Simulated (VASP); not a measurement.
# AlAs (F-43m) in VASP: a series of runs

Runs on AlAs. Level: LDA. Tasks: single point.

Everything below comes from runs of VASP 6.6.1. Logs are shortened: lines on timing, memory, paths and dates and some standing lists are left out, and cuts for length are marked.

## Step 1: The cell of the first run

It takes space group F-43m (No. 216, cubic). Conventional cell: a = 5.699 Å, b = 5.699 Å, c = 5.699 Å, α = 90.00°, β = 90.00°, γ = 90.00°. Within 3.3 Å of Al (site symmetry -43m) lie 4 As at 2.47 Å. As (site symmetry -43m) has 4 Al at 2.47 Å within 3.3 Å.

## Step 2: Single point, LDA

INCAR

```
  PREC = Accurate
  ENCUT = 500
  EDIFF = 1E-6
  ISMEAR = 0
  SIGMA = 0.05
  LREAL = F
  LASPH = T
  NELM = 120
  ALGO = Normal
  ISIF = 2
  LWAVE = F
  LCHARG = F
  NBANDS = 16
  ISYM = 0
  GGA_COMPAT = F
```

KPOINTS

```
Automatic mesh
0
Gamma
  9 9 8
```

POSCAR

```
AlAs
1.0
    0.0000000000     -2.8496171699     -2.8496171699
   -2.8496171699      0.0000000000     -2.8496171699
    2.8496171699      2.8496171699     -5.6992343397
Al As
2 2
Direct
    0.0000000000      0.0000000000      0.0000000000
    0.5000000000      0.5000000000      0.5000000000
    0.3750000000      0.3750000000      0.8750000000
    0.8750000000      0.8750000000      0.3750000000
```

Potentials or basis: VASP PAW LDA potentials, release 64 (Al, As).

Command:

```sh
> cat potpaw_LDA.64/Al/POTCAR potpaw_LDA.64/As/POTCAR > POTCAR
> mpirun -np 1 vasp_std > vasp.out
```

OUTCAR:

```text
PREC = Accurate
   ENCUT = 500
   EDIFF = 1E-6
   ISMEAR = 0
   LREAL = F
   LASPH = T
   NELM = 120
   ISIF = 2
   ISYM = 0

 ion  position               nearest neighbor table
   1  0.000  0.000  0.000-   4 2.47   3 2.47   3 2.47   3 2.47
   2  0.500  0.500  0.500-   3 2.47   4 2.47   4 2.47   4 2.47
   3  0.375  0.375  0.875-   2 2.47   1 2.47   1 2.47   1 2.47
   4  0.875  0.875  0.375-   1 2.47   2 2.47   2 2.47   2 2.47

IMPORTANT INFORMATION: All symmetrisations will be switched off!
NOSYMM: (Re-)initialisation of all symmetry stuff for point group C_1.

----------------------------------------------------------------------------------------

                                     Primitive cell

  volume of cell :      92.5592

  direct lattice vectors                    reciprocal lattice vectors
     0.000000000 -2.849617170 -2.849617170     0.087731083 -0.263193249 -0.087731083
    -2.849617170  0.000000000 -2.849617170    -0.263193249  0.087731083 -0.087731083
     2.849617170  2.849617170 -5.699234340     0.087731083  0.087731083 -0.087731083

  length of vectors
     4.029967249  4.029967249  6.980108028     0.290971084  0.290971084  0.151954693

  position of ions in fractional coordinates (direct lattice)
     0.000000000  0.000000000  0.000000000
     0.500000000  0.500000000  0.500000000
     0.375000000  0.375000000  0.875000000
     0.875000000  0.875000000  0.375000000

  ion indices of the primitive-cell ions
   primitive index   ion index
                 1           1
                 2           2
                 3           3
                 4           4

----------------------------------------------------------------------------------------

 KPOINTS: Automatic mesh

Automatic generation of k-mesh.
 Grid dimensions read from file:
 generate k-points for:    9    9    8

 Generating k-lattice:

  Cartesian coordinates                     Fractional coordinates (reciprocal lattice)
     0.009747898 -0.029243694 -0.009747898     0.111111111  0.000000000 -0.000000000
    -0.029243694  0.009747898 -0.009747898     0.000000000  0.111111111 -0.000000000
     0.010966385  0.010966385 -0.010966385     0.000000000  0.000000000  0.125000000

  Length of vectors
     0.032330120  0.032330120  0.018994337

  Shift w.r.t. Gamma in fractional coordinates (k-lattice)
     0.000000000  0.000000000  0.000000000

 -----------------------------------------------------------------------------
|                                                                             |
|           W    W    AA    RRRRR   N    N  II  N    N   GGGG   !!!           |
|           W    W   A  A   R    R  NN   N  II  NN   N  G    G  !!!           |
|           W    W  A    A  R    R  N N  N  II  N N  N  G       !!!           |
|           W WW W  AAAAAA  RRRRR   N  N N  II  N  N N  G  GGG   !            |
|           WW  WW  A    A  R   R   N   NN  II  N   NN  G    G                |
|           W    W  A    A  R    R  N    N  II  N    N   GGGG   !!!           |
|                                                                             |
|     Your reciprocal lattice and k-lattice belong to different lattice       |
|     classes:                                                                |
|                                                                             |
|        The reciprocal lattice is rhombohedral (trigonal),                   |
|        whereas your k-lattice is base-centered monoclinic.                  |
|                                                                             |
|     Results are often still useful ...                                      |
|                                                                             |
 -----------------------------------------------------------------------------

 WARNING: IBZKPT: internal override: KBLOWUP is changed to .FALSE.
      ... skipping the blow-up phase ...

 Subroutine IBZKPT returns following result:
 ===========================================

 Found    325 irreducible k-points:

 Following reciprocal coordinates:
            Coordinates               Weight
  0.000000  0.000000  0.000000      1.000000
  0.111111  0.000000  0.000000      2.000000
  0.222222  0.000000  0.000000      2.000000
  0.333333  0.000000  0.000000      2.000000
  0.444444  0.000000  0.000000      2.000000
  0.000000  0.111111  0.000000      2.000000
[... 16 lines left out ...]
 -0.111111  0.222222  0.000000      2.000000
  0.000000  0.333333  0.000000      2.000000
 [... further k-points ...]
   k-points           NKPTS =    325   k-points in BZ     NKDIM =    325   number of bands    NBANDS=     16
   number of dos      NEDOS =    301   number of ions     NIONS =      4
   total plane-waves  NPLWV =  48600
   dimension x,y,z NGX =    30 NGY =   30 NGZ =   54
   dimension x,y,z NGXF=    60 NGYF=   60 NGZF=  108
   ions per type =               2   2
   NGX,Y,Z   is equivalent  to a cutoff of  12.38, 12.38, 12.86 a.u.
   NGXF,Y,Z  is equivalent  to a cutoff of  24.75, 24.75, 25.72 a.u.
 SYSTEM =  unknown system
   PREC   = accura    normal or accurate (medium, high low for compatibility)
   ISTART =      0    job   : 0-new  1-cont  2-samecut
   ICHARG =      2    charge: 1-file 2-atom 10-const
   ISPIN  =      1    spin polarized calculation?
   LNONCOLLINEAR =      F non collinear calculations
   LSORBIT =      F    spin-orbit coupling
   LASPH  =      T    aspherical Exc in radial PAW
   ENCUT  =  500.0 eV  36.75 Ry    6.06 a.u.   7.35  7.35 12.73*2*pi/ulx,y,z
   NELM   =    120;   NELMIN=  2; NELMDL= -5     # of ELM steps
   EDIFF  = 0.1E-05   stopping-criterion for ELM
   LREAL  =      F    real-space projection
   EDIFFG = 0.1E-04   stopping-criterion for IOM
   NSW    =      0    number of steps for IOM
   IBRION =     -1    ionic relax: 0-MD 1-quasi-New 2-CG
   NFREE  =      0    steps in history (QN), initial steepest desc. (CG)
   ISIF   =      2    stress and relaxation
   ISYM   =      0    0-nonsym 1-usesym 2-fastsym
   POTIM  = 0.5000    time-step for ionic-motion
   TEBEG  =    0.0;   TEEND  =   0.0 temperature during run
   PSTRESS=    0.0 pullay stress
   NELECT =      16.0000    total number of electrons
   NUPDOWN=      -1.0000    fix difference up-down
   EMIN   =  10.00;   EMAX   =-10.00  energy-range for DOS
   EFERMI =   0.00;   METHOD = LEGACY
   ISMEAR =     0;   SIGMA  =   0.05  broadening in eV -4-tet -1-fermi 0-gaus
   EFERMI_NEDOS =   21; number of points for ismear=-14 and -15
   IALGO  =     38    algorithm
   IMIX   =      4    mixing-type and parameters
     AMIX     =   0.40;   BMIX     =  1.00
     AMIX_MAG =   1.60;   BMIX_MAG =  1.00
  volume/ion in A,a.u.               =      23.14       156.16
  Fermi-wavevector in a.u.,A,eV,Ry     =   0.911958  1.723351 11.315529  0.831668
  Thomas-Fermi vector in A             =   2.036298
   LORBIT       =      0    0 simple, 1 ext, 2 COOP (PROOUT), +10 PAW based schemes
   GGA     = CA    functional components
   LHFCALC =     F    Hartree Fock is set to
   AEXX    =    0.0000 exact exchange contribution
   IVDW    =     0    specifies the selected vdW correction
   LEPSILON=     F    determine dielectric tensor
   LRPA    =     F    only Hartree local field effects (RPA)
 non-spin polarized calculation
 Gauss-broadening in eV      SIGMA  =   0.05
  energy-cutoff  :      500.00
  volume of cell :       92.56
 maximum number of plane-waves:      2385
 NGX is ok and might be reduce to    30
   NGX = 15   NGY = 15   NGZ = 25

 number of electron      16.0000000 magnetization

 Free energy of the ion-electron system (eV)
  ---------------------------------------------------
  ext. energy  EPLUGINS =         0.00000000
  ---------------------------------------------------
  free energy    TOTEN  =       -21.00958854 eV

  energy without entropy =      -21.00958854  energy(sigma->0) =      -21.00958854

 E-fermi :   3.8645     XC(G=0):  -9.2025

 val. band max:        3.6083048685   @ k =   0.0000   0.0000   0.0000
 cond. band min:       5.0465425020   @ k =   0.0000   0.4444   0.5000
 fundamental gap:      1.4382376335
 Fermi energy:         3.8645382559

 k-point     1 :       0.0000    0.0000    0.0000
  band No.  band energies     occupation
      1      -8.1743      2.00000
      2      -6.8061      2.00000
      3      -1.8989      2.00000
      4       2.7982      2.00000
      5       2.7982      2.00000
      6       3.6082      2.00000
[... 8 lines left out ...]
     15       8.2292      0.00000
     16      11.1523      0.00000

 k-point     2 :       0.1111    0.0000    0.0000
  band No.  band energies     occupation
      1      -8.0660      2.00000
      2      -6.7401      2.00000
      3      -1.7939      2.00000
      4       1.9774      2.00000
      5       2.5550      2.00000
      6       2.6568      2.00000
[... 8 lines left out ...]
     15       8.6360      0.00000
     16      11.5868      0.00000

 k-point     3 :       0.2222    0.0000    0.0000
  band No.  band energies     occupation
      1      -7.7549      2.00000
      2      -6.5724      2.00000
      3      -1.5331      2.00000
      4       0.7480      2.00000
      5       1.0641      2.00000
      6       2.3590      2.00000
[... 8 lines left out ...]
     15       9.6902      0.00000
     16      10.8479      0.00000

 k-point     4 :       0.3333    0.0000    0.0000
  band No.  band energies     occupation
      1      -7.2909      2.00000
      2      -6.4108      2.00000
      3      -1.4039      2.00000
      4      -0.2290      2.00000
      5       0.1411      2.00000
      6       2.1022      2.00000
[... 8 lines left out ...]
     15      10.7777      0.00000
     16      10.9978      0.00000
[... 324 lines left out ...]
 k-point    22 :      -0.2222    0.2222    0.0000
  band No.  band energies     occupation
      1      -7.0917      2.00000
      2      -6.2704      2.00000
      3      -1.4322      2.00000
      4      -0.5923      2.00000
      5       0.4065      2.00000
      6       0.9909      2.00000
[... 8 lines left out ...]
     15       9.4842      0.00000
     16       9.8269      0.00000

 k-point    23 :      -0.1111    0.2222    0.0000
  band No.  band energies     occupation
      1      -7.4883      2.00000
      2      -6.4105      2.00000
      3      -1.4533      2.00000
      4       0.2138      2.00000
      5       0.3791      2.00000
      6       1.7510      2.00000
[... 8 lines left out ...]
     15      10.1444      0.00000
     16      10.9323      0.00000

 k-point    24 :       0.0000    0.3333    0.0000
  band No.  band energies     occupation
      1      -7.2909      2.00000
      2      -6.4108      2.00000
      3      -1.4039      2.00000
      4      -0.2290      2.00000
      5       0.1411      2.00000
      6       2.1022      2.00000
[... 8 lines left out ...]
     15      10.7777      0.00000
     16      10.9978      0.00000

 [... further k-points ...]
[... 5 lines left out ...]
  --------------------------------------------------------------------------------------
  -------------------------------------------------------------------------------------
  Total       -1.3274673     -1.3274672     -1.3274919     -0.0014040      0.0013326      0.0013326
  in kB      -22.9781393    -22.9781385    -22.9785661     -0.0243030      0.0230664      0.0230672
  external PRESSURE =     -22.9782813 kB  Pullay stress =       0.0000000 kB

 VOLUME and BASIS-vectors are now :
 -----------------------------------------------------------------------------
  energy-cutoff  :      500.00
  volume of cell :       92.56
      direct lattice vectors                 reciprocal lattice vectors
     0.000000000 -2.849617170 -2.849617170     0.087731083 -0.263193249 -0.087731083
    -2.849617170  0.000000000 -2.849617170    -0.263193249  0.087731083 -0.087731083
     2.849617170  2.849617170 -5.699234340     0.087731083  0.087731083 -0.087731083

 POSITION                                       TOTAL-FORCE (eV/Angst)
 -----------------------------------------------------------------------------------
      0.00000      0.00000      0.00000        -0.000236     -0.000236      0.000230
      0.00000      0.00000     -5.69923        -0.000236     -0.000236      0.000229
      1.42481      1.42481     -7.12404         0.000235      0.000236     -0.000229
     -1.42481     -1.42481     -7.12404         0.000236      0.000236     -0.000230
 -----------------------------------------------------------------------------------
    total drift:                                0.000027      0.000027      0.000018

  FREE ENERGIE OF THE ION-ELECTRON SYSTEM (eV)
  ---------------------------------------------------
  free  energy   TOTEN  =       -21.0095885442 eV

  energy  without entropy=      -21.0095885442  energy(sigma->0) =      -21.00958854
```

Wall time 7.2 min (1 thread of Oxide Virtual Turin-like, shared host); peak memory 0.46 GiB.

What came out:

```
Free energy            : -21.0096 eV
Pressure               : -2.3 GPa
Band gap on the k mesh : 1.44 eV
```

A k mesh can miss the band edges.

## Step 3: Single point, LDA

INCAR

```
SYSTEM = AlAs
ALGO     = Normal         ! electronic algorithm
EDIFF    = 1E-6           ! SCF threshold, eV
ENCUT    = 500            ! plane-wave cutoff, eV
GGA      = CA             ! functional
GGA_COMPAT= .False.      
ISIF     = 2              ! what is computed and relaxed
ISMEAR   = 0              ! smearing method
ISYM     = 0            
LASPH    = .True.         ! aspherical terms in the spheres
LCHARG   = .False.        ! write CHGCAR
LREAL    = .False.        ! projectors in reciprocal space
LWAVE    = .False.        ! write WAVECAR
NBANDS   = 16             ! bands
NELM     = 120            ! most SCF steps
PREC     = Accurate       ! precision mode
SIGMA    = 0.05           ! smearing width, eV
```

KPOINTS

```
k-points
0
Gamma
  9 9 8
  0 0 0
```

POSCAR is that of step 2.

Potentials or basis: VASP PAW LDA potentials, release 64 (Al, As).

Command:

```sh
> cat potpaw_LDA.64/Al/POTCAR potpaw_LDA.64/As/POTCAR > POTCAR
> mpirun -np 1 vasp_std > vasp.out
```

It took 8 min on 1 thread of Oxide Virtual Turin-like, shared host; peak memory 0.46 GiB.

The run converged. Its results:

```
Free energy            : -21.0096 eV
Pressure               : -2.3 GPa
Band gap on the k mesh : 1.44 eV
```

Levels at points of the mesh, in eV from the valence-band top:
| k point | band 6 | band 7 | band 8 | band 9 | band 10 | band 11 |
| --- | --- | --- | --- | --- | --- | --- |
| (0.00, 0.00, 0.00) | 0.00 | 0.00 | 0.00 | 1.72 | 1.95 | 4.21 |
| (0.00, 0.00, 0.50) | -0.47 | -0.47 | -0.47 | 2.41 | 2.41 | 4.83 |

A k mesh can miss the band edges. LDA gaps usually lie below the measured ones, often by a third to a half.
